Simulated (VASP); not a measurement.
Wanted: the native input for a VASP 6.6.1 run.

* Task: single point
* Functional: r2SCANh
* Potentials or basis: VASP PAW PBE potentials, release 64 (Ti_sv, O)
* Cutoff: 580 eV
* k mesh: 5 × 5 × 5
* Occupations: fermi-dirac, width 0.05 eV
* Spin: no spin polarisation
* Dipole correction: no
* Grid for exact exchange (PRECFOCK): Normal
* Further INCAR settings: ALGO = Normal; EDIFF = 1e-06; NBANDS = 16
* Share of exact exchange: 0.1

TiO:

```
Ti O
1.0
     0.00000    2.46929    2.46929
     2.46929    0.00000    2.46929
     2.46929    2.46929    0.00000
Ti O
1 1
Direct
  0.00000 0.00000 0.00000
  0.25000 0.25000 0.25000
```

The input as run:

POSCAR

```
TiO
1.0
    0.0000000000      2.4692916300      2.4692916300
    2.4692916300      0.0000000000      2.4692916300
    2.4692916300      2.4692916300      0.0000000000
Ti O
1 1
Direct
    0.0000000000      0.0000000000      0.0000000000
    0.2500000000      0.2500000000      0.2500000000
```

INCAR.step1

```
SYSTEM = TiO
  PREC = Accurate
  ENCUT = 580
  EDIFF = 1E-5
  ISMEAR = -1
  SIGMA = 0.05
  LREAL = .False.
  LASPH = .True.
  NELM = 120
  ALGO = Normal
  ISIF = 2
  LWAVE = .True.
  NBANDS = 16
  GGA = PE
  GGA_COMPAT = .False.
```

INCAR.step2

```
SYSTEM = TiO
  PREC = Accurate
  ENCUT = 580
  EDIFF = 1E-6
  ISMEAR = -1
  SIGMA = 0.05
  LREAL = .False.
  LASPH = .True.
  NELM = 120
  ALGO = Normal
  ISIF = 2
  LWAVE = .False.
  LCHARG = .True.
  METAGGA = R2SCAN
  LHFCALC = .True.
  AEXX = 0.1
  LMIXTAU = .True.
  PRECFOCK = Normal
  LELF = .True.
  LVHAR = .True.
  NBANDS = 16
  ISTART = 1
  GGA_COMPAT = .False.
```

KPOINTS

```
Automatic mesh
0
Gamma
  5 5 5
  0 0 0
```

Potentials or basis: VASP PAW PBE potentials, release 64 (Ti_sv, O).

Launch:

```bash
$ cat potpaw_PBE.64/Ti_sv/POTCAR potpaw_PBE.64/O/POTCAR > POTCAR
$ cp INCAR.step1 INCAR
$ mpirun -np 1 vasp_std > vasp.out
$ cp INCAR.step2 INCAR
$ mpirun -np 1 vasp_std > vasp.out
```

Results of the run:

```json
{
  "Pressure": "-25.7 GPa",
  "Band gap on the k mesh": "zero (bands 9 and 10 overlap by 0.19 eV)"
}
```

Caveat: the k points lie up to 0.44 Å⁻¹ apart; the PAW data sets were made with another functional, which shifts forces and pressure a little.

Run time: 24 min on 1 thread of Oxide Virtual Turin-like Processor, with other jobs on the host, peak memory 0.14 GiB.
